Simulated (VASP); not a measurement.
# Al5As (R-3m) in VASP: single point with PBE

Aim: the single point of Al5As with PBE.

Program: VASP 6.6.1. These are calculated values, not measurements. Logs are shortened: lines on timing, memory, paths and dates and some standing lists are left out, and cuts for length are marked.

## 1. The cell of the first run

It takes space group R-3m (No. 166, trigonal). The conventional cell has a = 5.478 Å, b = 5.478 Å, c = 14.549 Å, α = 90.00°, β = 90.00°, γ = 120.00°. Al (site symmetry 2/m) has 2 As at 2.74 Å and 10 Al at 2.74 to 3.73 Å within 3.8 Å. Al (site symmetry 3m) has 1 As at 2.53 Å and 6 Al at 2.81 to 3.17 Å within 3.3 Å. Within 3.3 Å of As (site symmetry -3m) lie 8 Al at 2.53 to 2.74 Å.

The cell was generated, and may not be a known phase.

## 2. Single point, PBE

File INCAR:

```
ALGO = Normal
EDIFF = 1E-6
ENCUT = 500
GGA = PE
GGA_COMPAT = F
ISIF = 2
ISMEAR = 0
LASPH = T
LCHARG = F
LREAL = F
LWAVE = F
NBANDS = 19
NELM = 120
PREC = Accurate
SIGMA = 0.2
```

File KPOINTS:

```
k-points
0
Gamma
  4 4 4
```

File POSCAR:

```
Al5As
1.0
    2.7388391025      1.5812694931      4.8497049936
   -2.7388391025      1.5812694931      4.8497049936
    0.0000000000     -3.1625389862      4.8497049936
Al As
5 1
Direct
    0.0000000000      0.0000000000      0.5000000000
    0.5000000000      0.0000000000      0.0000000000
    0.0000000000      0.5000000000      0.0000000000
    0.6735528929      0.6735528929      0.6735528929
    0.3264471071      0.3264471071      0.3264471071
    0.5000000000      0.5000000000      0.5000000000
```

Potentials or basis: VASP PAW PBE potentials, release 64 (Al, As).

Launch:

```bash
cat potpaw_PBE.64/Al/POTCAR potpaw_PBE.64/As/POTCAR > POTCAR
mpirun -np 1 vasp_std > vasp.out
```

OUTCAR:

```text
EDIFF = 1E-6
   ENCUT = 500
   GGA = PE
   ISIF = 2
   ISMEAR = 0
   LASPH = T
   LREAL = F
   NELM = 120
   PREC = Accurate

 ion  position               nearest neighbor table
   1  0.000  0.000  0.500-   6 2.74   6 2.74   3 2.74   2 2.74   2 2.74   3 2.74   4 2.81   5 2.81

   2  0.500  0.000  0.000-   3 2.74   3 2.74   1 2.74   6 2.74   1 2.74   6 2.74   4 2.81   5 2.81

   3  0.000  0.500  0.000-   2 2.74   2 2.74   1 2.74   1 2.74   6 2.74   6 2.74   4 2.81   5 2.81

   4  0.674  0.674  0.674-   6 2.53   3 2.81   2 2.81   1 2.81   5 3.17   5 3.17   5 3.17
   5  0.326  0.326  0.326-   6 2.53   3 2.81   2 2.81   1 2.81   4 3.17   4 3.17   4 3.17
   6  0.500  0.500  0.500-   4 2.53   5 2.53   1 2.74   1 2.74   2 2.74   2 2.74   3 2.74   3 2.74

  LATTYP: Found a trigonal (rhomboedric) cell.
 ALAT       =     5.7897574530
 COS(alpha) =     0.5524492450

  Lattice vectors:

 A1 = (   2.7388391025,   1.5812694931,   4.8497049936)
 A2 = (  -2.7388391025,   1.5812694931,   4.8497049936)
 A3 = (   0.0000000000,  -3.1625389862,   4.8497049936)

Analysis of symmetry for initial positions (statically):
=====================================================================
 Subroutine PRICEL returns:
 Original cell was already a primitive cell.

 Routine SETGRP: Setting up the symmetry group for a
 trigonal (rhombohedral) supercell.

 Subroutine GETGRP returns: Found 12 space group operations
 (whereof 12 operations were pure point group operations)
 out of a pool of 12 trial point group operations.

The static configuration has the point symmetry D_3d.

Analysis of symmetry for dynamics (positions and initial velocities):
=====================================================================
 Subroutine PRICEL returns:
 Original cell was already a primitive cell.

 Routine SETGRP: Setting up the symmetry group for a
 trigonal (rhombohedral) supercell.

 Subroutine GETGRP returns: Found 12 space group operations
 (whereof 12 operations were pure point group operations)
 out of a pool of 12 trial point group operations.

The dynamic configuration has the point symmetry D_3d.

 Subroutine INISYM returns: Found 12 space group operations
 (whereof 12 operations are pure point group operations),
 and found     1 'primitive' translations

----------------------------------------------------------------------------------------

                                     Primitive cell

  volume of cell :     126.0199

  direct lattice vectors                    reciprocal lattice vectors
     2.738839103  1.581269493  4.849704994     0.182559099  0.105400545  0.068732703
    -2.738839103  1.581269493  4.849704994    -0.182559099  0.105400545  0.068732703
     0.000000000 -3.162538986  4.849704994     0.000000000 -0.210801090  0.068732703

  length of vectors
     5.789757453  5.789757453  5.789757453     0.221723441  0.221723441  0.221723441

  position of ions in fractional coordinates (direct lattice)
     1.000000000  1.000000000  0.500000000
     0.500000000  1.000000000  1.000000000
     1.000000000  0.500000000  1.000000000
     0.673552893  0.673552893  0.673552893
     0.326447107  0.326447107  0.326447107
     0.500000000  0.500000000  0.500000000

  ion indices of the primitive-cell ions
   primitive index   ion index
                 1           1
                 2           2
                 3           3
                 4           4
                 5           5
                 6           6

----------------------------------------------------------------------------------------

 KPOINTS: k-points

Automatic generation of k-mesh.
 Grid dimensions read from file:
 generate k-points for:    4    4    4

 Generating k-lattice:

  Cartesian coordinates                     Fractional coordinates (reciprocal lattice)
     0.045639775  0.026350136  0.017183176     0.250000000 -0.000000000 -0.000000000
    -0.045639775  0.026350136  0.017183176    -0.000000000  0.250000000 -0.000000000
     0.000000000 -0.052700273  0.017183176    -0.000000000 -0.000000000  0.250000000

  Length of vectors
     0.055430860  0.055430860  0.055430860

  Shift w.r.t. Gamma in fractional coordinates (k-lattice)
     0.000000000  0.000000000  0.000000000

 Subroutine IBZKPT returns following result:
 ===========================================

 Found     13 irreducible k-points:

 Following reciprocal coordinates:
            Coordinates               Weight
  0.000000  0.000000  0.000000      1.000000
  0.250000 -0.000000  0.000000      6.000000
  0.500000 -0.000000  0.000000      3.000000
  0.250000  0.250000  0.000000      6.000000
  0.500000  0.250000  0.000000     12.000000
 -0.250000  0.250000  0.000000      6.000000
  0.500000  0.500000  0.000000      3.000000
  0.250000  0.250000  0.250000      2.000000
  0.500000  0.250000  0.250000      6.000000
 -0.250000  0.250000  0.250000      6.000000
  0.500000  0.500000  0.250000      6.000000
 -0.250000  0.500000  0.250000      6.000000
  0.500000  0.500000  0.500000      1.000000
   k-points           NKPTS =     13   k-points in BZ     NKDIM =     13   number of bands    NBANDS=     19
   number of dos      NEDOS =    301   number of ions     NIONS =      6
   total plane-waves  NPLWV =  74088
   dimension x,y,z NGX =    42 NGY =   42 NGZ =   42
   dimension x,y,z NGXF=    84 NGYF=   84 NGZF=   84
   ions per type =               5   1
   NGX,Y,Z   is equivalent  to a cutoff of  12.06, 12.06, 12.06 a.u.
   NGXF,Y,Z  is equivalent  to a cutoff of  24.12, 24.12, 24.12 a.u.
 SYSTEM =  unknown system
   PREC   = accura    normal or accurate (medium, high low for compatibility)
   ISTART =      0    job   : 0-new  1-cont  2-samecut
   ICHARG =      2    charge: 1-file 2-atom 10-const
   ISPIN  =      1    spin polarized calculation?
   LNONCOLLINEAR =      F non collinear calculations
   LSORBIT =      F    spin-orbit coupling
   LASPH  =      T    aspherical Exc in radial PAW
   ENCUT  =  500.0 eV  36.75 Ry    6.06 a.u.  10.56 10.56 10.56*2*pi/ulx,y,z
   NELM   =    120;   NELMIN=  2; NELMDL= -5     # of ELM steps
   EDIFF  = 0.1E-05   stopping-criterion for ELM
   LREAL  =      F    real-space projection
   EDIFFG = 0.1E-04   stopping-criterion for IOM
   NSW    =      0    number of steps for IOM
   IBRION =     -1    ionic relax: 0-MD 1-quasi-New 2-CG
   NFREE  =      0    steps in history (QN), initial steepest desc. (CG)
   ISIF   =      2    stress and relaxation
   ISYM   =      2    0-nonsym 1-usesym 2-fastsym
   POTIM  = 0.5000    time-step for ionic-motion
   TEBEG  =    0.0;   TEEND  =   0.0 temperature during run
   PSTRESS=    0.0 pullay stress
   NELECT =      20.0000    total number of electrons
   NUPDOWN=      -1.0000    fix difference up-down
   EMIN   =  10.00;   EMAX   =-10.00  energy-range for DOS
   EFERMI =   0.00;   METHOD = LEGACY
   ISMEAR =     0;   SIGMA  =   0.20  broadening in eV -4-tet -1-fermi 0-gaus
   EFERMI_NEDOS =   21; number of points for ismear=-14 and -15
   IALGO  =     38    algorithm
   IMIX   =      4    mixing-type and parameters
     AMIX     =   0.40;   BMIX     =  1.00
     AMIX_MAG =   1.60;   BMIX_MAG =  1.00
  volume/ion in A,a.u.               =      21.00       141.74
  Fermi-wavevector in a.u.,A,eV,Ry     =   0.886350  1.674958 10.688955  0.785616
  Thomas-Fermi vector in A             =   2.007504
   LORBIT       =      0    0 simple, 1 ext, 2 COOP (PROOUT), +10 PAW based schemes
   GGA     = PE    functional components
   LHFCALC =     F    Hartree Fock is set to
   AEXX    =    0.0000 exact exchange contribution
   IVDW    =     0    specifies the selected vdW correction
   LEPSILON=     F    determine dielectric tensor
   LRPA    =     F    only Hartree local field effects (RPA)
 non-spin polarized calculation
 Gauss-broadening in eV      SIGMA  =   0.20
  energy-cutoff  :      500.00
  volume of cell :      126.02
 maximum number of plane-waves:      3221
   NGX = 21   NGY = 21   NGZ = 21

 number of electron      20.0000000 magnetization

 Free energy of the ion-electron system (eV)
  ---------------------------------------------------
  ext. energy  EPLUGINS =         0.00000000
  ---------------------------------------------------
  free energy    TOTEN  =       -21.36994424 eV

  energy without entropy =      -21.28652717  energy(sigma->0) =      -21.32823571

 E-fermi :   5.5739     XC(G=0):  -9.2973

 val. band max:        5.5048867862   @ k =   0.2500  -0.0000   0.0000
 cond. band min:       5.6150947741   @ k =  -0.2500   0.2500   0.2500
 fundamental gap:      0.1102079879
 Fermi energy:         5.5739219925

 k-point     1 :       0.0000    0.0000    0.0000
  band No.  band energies     occupation
      1      -7.0146      2.00000
      2      -1.3269      2.00000
      3       0.6601      2.00000
      4       0.8037      2.00000
      5       0.8037      2.00000
      6       1.1581      2.00000
[... 11 lines left out ...]
     18      11.7949      0.00000
     19      11.8869      0.00000

 k-point     2 :       0.2500   -0.0000    0.0000
  band No.  band energies     occupation
      1      -6.8122      2.00000
      2      -2.1791      2.00000
      3      -0.2397      2.00000
      4       0.3965      2.00000
      5       0.4952      2.00000
      6       1.9628      2.00000
[... 11 lines left out ...]
     18       9.8315      0.00000
     19      12.0725      0.00000

 k-point     3 :       0.5000   -0.0000    0.0000
  band No.  band energies     occupation
      1      -6.5636      2.00000
      2      -2.8931      2.00000
      3      -0.7691      2.00000
      4       0.1303      2.00000
      5       0.3611      2.00000
      6       1.9793      2.00000
[... 11 lines left out ...]
     18      11.1071      0.00000
     19      11.2439      0.00000

 k-point     4 :       0.2500    0.2500    0.0000
  band No.  band energies     occupation
      1      -6.7718      2.00000
      2      -2.1936      2.00000
      3      -0.1897      2.00000
      4      -0.0206      2.00000
      5       0.1285      2.00000
      6       1.7998      2.00000
[... 11 lines left out ...]
     18      10.4260      0.00000
     19      10.9921      0.00000

 k-point     5 :       0.5000    0.2500    0.0000
  band No.  band energies     occupation
      1      -6.5240      2.00000
      2      -2.6040      2.00000
      3      -1.6990      2.00000
      4      -0.1939      2.00000
      5       1.1488      2.00000
      6       2.2824      2.00000
[... 11 lines left out ...]
     18      10.2354      0.00000
     19      10.6942      0.00000

 k-point     6 :      -0.2500    0.2500    0.0000
  band No.  band energies     occupation
      1      -6.5739      2.00000
      2      -2.5501      2.00000
      3      -1.6808      2.00000
      4       0.2881      2.00000
      5       1.3574      2.00000
      6       1.8838      2.00000
[... 11 lines left out ...]
     18      10.3398      0.00000
     19      11.1177      0.00000

 k-point     7 :       0.5000    0.5000    0.0000
  band No.  band energies     occupation
      1      -6.4744      2.00000
      2      -2.8576      2.00000
      3      -0.6644      2.00000
      4      -0.5055      2.00000
      5      -0.2833      2.00000
      6       1.3333      2.00000
[... 11 lines left out ...]
     18       9.6735      0.00000
     19      10.0394      0.00000

 k-point     8 :       0.2500    0.2500    0.2500
  band No.  band energies     occupation
      1      -6.8961      2.00000
      2      -1.6979      2.00000
      3      -0.6747      2.00000
      4       0.6621      2.00000
      5       0.6621      2.00000
      6       1.6120      2.00000
[... 11 lines left out ...]
     18       9.8209      0.00000
     19      11.9862      0.00000

 k-point     9 :       0.5000    0.2500    0.2500
  band No.  band energies     occupation
      1      -6.6762      2.00000
      2      -2.2328      2.00000
      3      -1.4730      2.00000
      4       0.2851      2.00000
      5       0.5178      2.00000
      6       2.0693      2.00000
[... 11 lines left out ...]
     18      10.3988      0.00000
     19      10.7502      0.00000

 k-point    10 :      -0.2500    0.2500    0.2500
  band No.  band energies     occupation
      1      -6.5211      2.00000
      2      -2.8070      2.00000
      3      -1.1538      2.00000
      4      -0.0988      2.00000
      5       0.2529      2.00000
      6       2.3513      2.00000
[... 11 lines left out ...]
     18      10.0450      0.00000
     19      10.6631      0.00000

 k-point    11 :       0.5000    0.5000    0.2500
  band No.  band energies     occupation
      1      -6.6303      2.00000
      2      -2.2628      2.00000
      3      -1.5752      2.00000
      4       0.0447      2.00000
      5       0.3436      2.00000
      6       2.2578      2.00000
[... 11 lines left out ...]
     18       9.9415      0.00000
     19      10.3345      0.00000

 k-point    12 :      -0.2500    0.5000    0.2500
  band No.  band energies     occupation
      1      -6.4729      2.00000
      2      -2.5068      2.00000
      3      -1.9563      2.00000
      4      -0.6743      2.00000
      5       1.9597      2.00000
      6       2.1944      2.00000
[... 11 lines left out ...]
     18      10.1083      0.00000
     19      10.8952      0.00000

 k-point    13 :       0.5000    0.5000    0.5000
  band No.  band energies     occupation
      1      -6.7632      2.00000
      2      -2.1282      2.00000
      3      -1.1870      2.00000
      4       0.5513      2.00000
      5       0.5513      2.00000
      6       1.9490      2.00000
[... 11 lines left out ...]
     18      10.3667      0.00000
     19      11.0294      0.00000

------------------------ aborting loop because EDIFF is reached ----------------------------------------

  FORCE on cell =-STRESS in cart. coord.  units (eV):
  Direction    XX          YY          ZZ          XY          YZ          ZX
  --------------------------------------------------------------------------------------
  -------------------------------------------------------------------------------------
  Total        0.3586779      0.3586779      0.0771936      0.0000000      0.0000000     -0.0000000
  in kB        4.5601200      4.5601200      0.9814148      0.0000000      0.0000000     -0.0000000
  external PRESSURE =       3.3672183 kB  Pullay stress =       0.0000000 kB

 VOLUME and BASIS-vectors are now :
 -----------------------------------------------------------------------------
  energy-cutoff  :      500.00
  volume of cell :      126.02
      direct lattice vectors                 reciprocal lattice vectors
     2.738839103  1.581269493  4.849704994     0.182559099  0.105400545  0.068732703
    -2.738839103  1.581269493  4.849704994    -0.182559099  0.105400545  0.068732703
     0.000000000 -3.162538986  4.849704994     0.000000000 -0.210801090  0.068732703

 POSITION                                       TOTAL-FORCE (eV/Angst)
 -----------------------------------------------------------------------------------
      0.00000     -1.58127      2.42485         0.000000      0.000000      0.000000
      1.36942      0.79063      2.42485         0.000000      0.000000      0.000000
     -1.36942      0.79063      2.42485        -0.000000      0.000000     -0.000000
      0.00000      0.00000      9.79960        -0.000000      0.000000      0.023587
      0.00000      0.00000      4.74952        -0.000000     -0.000000     -0.023587
      0.00000      0.00000      7.27456        -0.000000     -0.000000     -0.000000
 -----------------------------------------------------------------------------------
    total drift:                               -0.000000      0.000000      0.000000

  FREE ENERGIE OF THE ION-ELECTRON SYSTEM (eV)
  ---------------------------------------------------
  free  energy   TOTEN  =       -21.3699442401 eV

  energy  without entropy=      -21.2865271737  energy(sigma->0) =      -21.32823571
```

Wall time 32 s (1 thread of Intel Xeon 8481C, shared host); peak memory 0.24 GiB.

Results:

| Item | Value |
| --- | --- |
| Free energy | -21.3699 eV |
| Pressure | 0.3 GPa |
| Largest force | 0.024 eV/Å |
| Band gap on the k mesh | zero (bands 10 and 11 overlap by 0.96 eV) |

Forces on the atoms (eV/Å):
```
Al   0.000  0.000  0.000
Al   0.000  0.000  0.000
Al   0.000  0.000  0.000
Al   0.000  0.000  0.024
Al   0.000  0.000 -0.024
As   0.000  0.000  0.000
```

The gap in the log of VASP goes by the Fermi energy; the results here count the filled bands.